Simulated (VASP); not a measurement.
A run of VASP 6.6.1:

INCAR

```
  PREC = Accurate
  ENCUT = 520
  EDIFF = 1E-8
  ISMEAR = -1
  SIGMA = 0.03
  LREAL = False
  LASPH = True
  NELM = 60
  ALGO = Normal
  ISIF = 2
  LWAVE = False
  LCHARG = False
  GGA = PE
  LEFG = True
  NBANDS = 12
```

The input KPOINTS:

```
Automatic mesh
0
Gamma
  12 12 12
```

Contents of POSCAR:

```
In
1.0
    3.0556603038      0.0000000000      0.0000000000
    0.0000000000      3.0556603038      0.0000000000
    0.0000000000      0.0000000000      3.0556603038
In
1
Direct
    0.0000000000      0.0000000000      0.0000000000
```

Potentials or basis: VASP PAW PBE potentials, release 64 (In_d).

Run with:

```console
$ cat potpaw_PBE.64/In_d/POTCAR > POTCAR
$ mpirun -np 1 vasp_std > vasp.out
```

Hardware: 1 thread of Intel(R) Xeon(R) 6975P-C (Granite Rapids) (shared host).

Task: How long does it take, and how much memory?

Result: Run time: 8.6 s on 1 thread of Intel(R) Xeon(R) 6975P-C (Granite Rapids) (shared host), peak memory 0.15 GiB. Counts: scf iterations 14, k points 84.
